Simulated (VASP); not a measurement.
# Fe in VASP: single point with LDA

Aim: the single point of Fe with LDA.

Program: VASP 6.6.1. These are calculated values, not measurements. Logs are shortened: lines on timing, memory, paths and dates and some standing lists are left out, and cuts for length are marked.

## 1. The cell of the first run

The cell holds a slab with vacuum, 6 atoms: a = 2.382 Å, b = 2.382 Å, c = 24.725 Å, α = 90.00°, β = 90.00°, γ = 109.47°.

## 2. Single point, LDA, collinear spin, ferromagnetic start

INCAR reads:

```
ALGO = Normal
DIPOL = 0.5 0.5 0.500
EDIFF = 1E-6
ENCUT = 520
GGA = CA
IDIPOL = 3
ISIF = 2
ISMEAR = 0
ISPIN = 2
LASPH = True
LCHARG = True
LDIPOL = True
LELF = True
LMAXMIX = 4
LORBIT = 11
LREAL = False
LVACPOTAV = True
LVHAR = True
LWAVE = False
MAGMOM = 2.19 2.19 2.19 2.19 2.19 2.19
NBANDS = 37
NELM = 150
PREC = Accurate
SIGMA = 0.1
```

KPOINTS reads:

```
k-points
0
Gamma
  15 15 1
```

POSCAR reads:

```
Fe
1.0
    2.3821020009      0.0000000000      0.0000000000
   -0.7940340003      2.2458673044      0.0000000000
    0.0000000000      0.0000000000     24.7248906959
Fe
6
Direct
    0.5000000000      0.5000000000      0.3033380447
    0.0000000000      0.0000000000      0.3820028268
    0.5000000000      0.5000000000      0.4606676089
    0.0000000000      0.0000000000      0.5393323911
    0.5000000000      0.5000000000      0.6179971732
    0.0000000000      0.0000000000      0.6966619553
```

Potentials or basis: VASP PAW LDA potentials, release 64 (Fe).

On the command line:

```
> cat potpaw_LDA.64/Fe/POTCAR > POTCAR
> mpirun -np 1 vasp_std > vasp.out
```

OUTCAR:

```text
EDIFF = 1E-6
   ENCUT = 520
   GGA = CA
   ISIF = 2
   ISMEAR = 0
   ISPIN = 2
   LASPH = True
   LORBIT = 11
   LREAL = False
   NELM = 150
   PREC = Accurate

 ion  position               nearest neighbor table
   1  0.500  0.500  0.303-   2 2.38   2 2.38   2 2.75   2 2.75
   2  0.000  0.000  0.382-   1 2.38   1 2.38   3 2.38   3 2.38   1 2.75   1 2.75   3 2.75   3 2.75

   3  0.500  0.500  0.461-   2 2.38   2 2.38   4 2.38   4 2.38   2 2.75   2 2.75   4 2.75   4 2.75

   4  0.000  0.000  0.539-   5 2.38   5 2.38   3 2.38   3 2.38   5 2.75   5 2.75   3 2.75   3 2.75

   5  0.500  0.500  0.618-   6 2.38   6 2.38   4 2.38   4 2.38   6 2.75   6 2.75   4 2.75   4 2.75

   6  0.000  0.000  0.697-   5 2.38   5 2.38   5 2.75   5 2.75

  LATTYP: Found a base centered orthorhombic cell.
 ALAT       =     2.7506144629
 B/A-ratio  =     1.4142135624
 C/A-ratio  =     8.9888608634

  Lattice vectors:

 A1 = (   2.3821020009,   0.0000000000,   0.0000000000)
 A2 = (  -0.7940340003,   2.2458673044,   0.0000000000)
 A3 = (   0.0000000000,   0.0000000000,  24.7248906959)

Analysis of symmetry for initial positions (statically):
=====================================================================
 Subroutine PRICEL returns:
 Original cell was already a primitive cell.

 Routine SETGRP: Setting up the symmetry group for a
 base centered orthorhombic supercell.

 Subroutine GETGRP returns: Found  8 space group operations
 (whereof  4 operations were pure point group operations)
 out of a pool of  8 trial point group operations.

The static configuration has the point symmetry C_2v.
 The point group associated with its full space group is D_2h.

Analysis of symmetry for dynamics (positions and initial velocities):
=====================================================================
 Subroutine PRICEL returns:
 Original cell was already a primitive cell.

 Routine SETGRP: Setting up the symmetry group for a
 base centered orthorhombic supercell.

 Subroutine GETGRP returns: Found  8 space group operations
 (whereof  4 operations were pure point group operations)
 out of a pool of  8 trial point group operations.

The dynamic configuration has the point symmetry C_2v.
 The point group associated with its full space group is D_2h.

Analysis of structural, dynamic, and magnetic symmetry:
=====================================================================
 Subroutine PRICEL returns:
 Original cell was already a primitive cell.

 Routine SETGRP: Setting up the symmetry group for a
 base centered orthorhombic supercell.

 Subroutine GETGRP returns: Found  8 space group operations
 (whereof  4 operations were pure point group operations)
 out of a pool of  8 trial point group operations.

The overall configuration has the point symmetry C_2v.
 The point group associated with its full space group is D_2h.

 Subroutine INISYM returns: Found  8 space group operations
 (whereof  4 operations are pure point group operations),
 and found     1 'primitive' translations

----------------------------------------------------------------------------------------

                                     Primitive cell

  volume of cell :     132.2753

  direct lattice vectors                    reciprocal lattice vectors
     2.382102001  0.000000000  0.000000000     0.419797305  0.148420761  0.000000000
    -0.794034000  2.245867304  0.000000000     0.000000000  0.445262282  0.000000000
     0.000000000  0.000000000 24.724890696     0.000000000  0.000000000  0.040445073

  length of vectors
     2.382102001  2.382102001 24.724890696     0.445262282  0.445262282  0.040445073

  position of ions in fractional coordinates (direct lattice)
     0.500000000  0.500000000  0.303338045
     0.000000000  0.000000000  0.382002827
     0.500000000  0.500000000  0.460667609
     0.000000000  0.000000000  0.539332391
     0.500000000  0.500000000  0.617997173
[... 62 lines left out ...]
  0.200000  0.133333  0.000000      4.000000
 [... further k-points ...]
   k-points           NKPTS =     64   k-points in BZ     NKDIM =     64   number of bands    NBANDS=     37
   number of dos      NEDOS =    301   number of ions     NIONS =      6
   total plane-waves  NPLWV =  62208
   dimension x,y,z NGX =    18 NGY =   18 NGZ =  192
   dimension x,y,z NGXF=    36 NGYF=   36 NGZF=  384
   ions per type =               6
   NGX,Y,Z   is equivalent  to a cutoff of  12.56, 12.56, 12.91 a.u.
   NGXF,Y,Z  is equivalent  to a cutoff of  25.12, 25.12, 25.82 a.u.
 SYSTEM =  unknown system
   PREC   = accura    normal or accurate (medium, high low for compatibility)
   ISTART =      0    job   : 0-new  1-cont  2-samecut
   ICHARG =      2    charge: 1-file 2-atom 10-const
   ISPIN  =      2    spin polarized calculation?
   LNONCOLLINEAR =      F non collinear calculations
   LSORBIT =      F    spin-orbit coupling
   LASPH  =      T    aspherical Exc in radial PAW
   ENCUT  =  520.0 eV  38.22 Ry    6.18 a.u.   4.43  4.43 45.97*2*pi/ulx,y,z
   NELM   =    150;   NELMIN=  2; NELMDL= -5     # of ELM steps
   EDIFF  = 0.1E-05   stopping-criterion for ELM
   LREAL  =      F    real-space projection
   EDIFFG = 0.1E-04   stopping-criterion for IOM
   NSW    =      0    number of steps for IOM
   IBRION =     -1    ionic relax: 0-MD 1-quasi-New 2-CG
   NFREE  =      0    steps in history (QN), initial steepest desc. (CG)
   ISIF   =      2    stress and relaxation
   ISYM   =      2    0-nonsym 1-usesym 2-fastsym
   POTIM  = 0.5000    time-step for ionic-motion
   TEBEG  =    0.0;   TEEND  =   0.0 temperature during run
   PSTRESS=    0.0 pullay stress
   NELECT =      48.0000    total number of electrons
   NUPDOWN=      -1.0000    fix difference up-down
   EMIN   =  10.00;   EMAX   =-10.00  energy-range for DOS
   EFERMI =   0.00;   METHOD = LEGACY
   ISMEAR =     0;   SIGMA  =   0.10  broadening in eV -4-tet -1-fermi 0-gaus
   EFERMI_NEDOS =   21; number of points for ismear=-14 and -15
   IALGO  =     38    algorithm
   IMIX   =      4    mixing-type and parameters
     AMIX     =   0.40;   BMIX     =  1.00
     AMIX_MAG =   1.60;   BMIX_MAG =  1.00
  volume/ion in A,a.u.               =      22.05       148.77
  Fermi-wavevector in a.u.,A,eV,Ry     =   1.167694  2.206621 18.551663  1.363509
  Thomas-Fermi vector in A             =   2.304190
   LORBIT       =     11    0 simple, 1 ext, 2 COOP (PROOUT), +10 PAW based schemes
   GGA     = CA    functional components
   LHFCALC =     F    Hartree Fock is set to
   AEXX    =    0.0000 exact exchange contribution
   IVDW    =     0    specifies the selected vdW correction
   LEPSILON=     F    determine dielectric tensor
   LRPA    =     F    only Hartree local field effects (RPA)
 spin polarized calculation
 Gauss-broadening in eV      SIGMA  =   0.10
  energy-cutoff  :      520.00
  volume of cell :      132.28
 maximum number of plane-waves:      3613
 NGX is ok and might be reduce to    18

 dipolmoment           0.000000      0.000000     -0.000000 electrons x Angstroem

 number of electron      48.0000033 magnetization      12.4040028

 dipolmoment           0.000000      0.000000      0.000000 electrons x Angstroem

 Free energy of the ion-electron system (eV)
  ---------------------------------------------------
  ext. energy  EPLUGINS =         0.00000000
  ---------------------------------------------------
  free energy    TOTEN  =       -53.25654237 eV

  energy without entropy =      -53.22645030  energy(sigma->0) =      -53.24149633

 E-fermi :   0.4742     XC(G=0):  -7.4399

 val. band max:        0.4730688562   @ k =   0.4667   0.2000   0.0000
 cond. band min:       0.4761123205   @ k =   0.4000   0.1333   0.0000
 fundamental gap:      0.0030434644
 Fermi energy:         0.4742092712

 spin component 1

 k-point     1 :       0.0000    0.0000    0.0000
  band No.  band energies     occupation
      1      -8.3717      1.00000
      2      -7.6325      1.00000
      3      -6.5454      1.00000
      4      -5.4820      1.00000
      5      -4.9583      1.00000
      6      -4.9387      1.00000
[... 925 lines left out ...]
     35       2.7038      0.00000
     36       4.2121      0.00000

 [... further k-points ...]

 spin component 2

 k-point     1 :       0.0000    0.0000    0.0000
  band No.  band energies     occupation
      1      -7.9843      1.00000
      2      -7.2190      1.00000
      3      -6.0893      1.00000
      4      -4.8694      1.00000
      5      -4.0266      1.00000
      6      -3.8469      1.00000
[... 925 lines left out ...]
     35       4.0389      0.00000
     36       5.3292      0.00000

 [... further k-points ...]

 [bands above 36 left out]

------------------------ aborting loop because EDIFF is reached ----------------------------------------

  FORCE on cell =-STRESS in cart. coord.  units (eV):
  Direction    XX          YY          ZZ          XY          YZ          ZX
  --------------------------------------------------------------------------------------
  -------------------------------------------------------------------------------------
  Total       -2.2538412     -2.6275452     -1.2371139     -0.5284972      0.0000000      0.0000000
  in kB      -27.2995238    -31.8259916    -14.9844715     -6.4013921      0.0000000      0.0000000
  external PRESSURE =     -24.7033290 kB  Pullay stress =       0.0000000 kB

 VOLUME and BASIS-vectors are now :
 -----------------------------------------------------------------------------
  energy-cutoff  :      520.00
  volume of cell :      132.28
      direct lattice vectors                 reciprocal lattice vectors
     2.382102001  0.000000000  0.000000000     0.419797305  0.148420761  0.000000000
    -0.794034000  2.245867304  0.000000000     0.000000000  0.445262282  0.000000000
     0.000000000  0.000000000 24.724890696     0.000000000  0.000000000  0.040445073

 POSITION                                       TOTAL-FORCE (eV/Angst)
 -----------------------------------------------------------------------------------
      0.79403      1.12293      7.50000        -0.000000      0.000000      0.210876
      0.00000      0.00000      9.44498         0.000000      0.000000     -0.151655
      0.79403      1.12293     11.38996         0.000000      0.000000      0.037253
      0.00000      0.00000     13.33493         0.000000      0.000000     -0.037253
      0.79403      1.12293     15.27991        -0.000000      0.000000      0.151655
      0.00000      0.00000     17.22489         0.000000      0.000000     -0.210876
 -----------------------------------------------------------------------------------
    total drift:                                0.000000      0.000000      0.000000

  FREE ENERGIE OF THE ION-ELECTRON SYSTEM (eV)
  ---------------------------------------------------
  free  energy   TOTEN  =       -53.2565423653 eV

  energy  without entropy=      -53.2264502983  energy(sigma->0) =      -53.24149633

 vacuum level on the upper side and lower side of the slab         5.747         5.747

 total charge

# of ion       s       p       d       tot
------------------------------------------
    1        0.508   0.453   6.291   7.251
    2        0.525   0.608   6.341   7.474
    3        0.527   0.616   6.332   7.474
    4        0.527   0.616   6.332   7.474
    5        0.525   0.608   6.341   7.474
    6        0.508   0.453   6.291   7.251
--------------------------------------------------
tot          3.119   3.353  37.926  44.398

 magnetization (x)

# of ion       s       p       d       tot
------------------------------------------
    1       -0.003  -0.006   2.223   2.214
    2       -0.010  -0.029   2.008   1.969
    3       -0.008  -0.029   1.929   1.891
    4       -0.008  -0.029   1.929   1.891
    5       -0.010  -0.029   2.008   1.969
    6       -0.003  -0.006   2.223   2.214
--------------------------------------------------
tot         -0.042  -0.129  12.321  12.150
```

Run time: 29 min. Hardware: 1 thread of Oxide Virtual Turin-like, shared host; peak memory 0.46 GiB.

Results:

* Free energy: -53.2565 eV
* Largest force: 0.211 eV/Å
* Net moment: 12.40 μB per cell
* Site moments: Fe +2.21, +1.97, +1.89 (each value once) μB
* Valence electrons inside the program's atomic spheres: Fe 7.25, 7.47 (each value once)

Forces in eV/Å, atoms in the order of the input:
```
Fe   0.000  0.000  0.211
Fe   0.000  0.000 -0.152
Fe   0.000  0.000  0.037
Fe   0.000  0.000 -0.037
Fe   0.000  0.000  0.152
Fe   0.000  0.000 -0.211
```
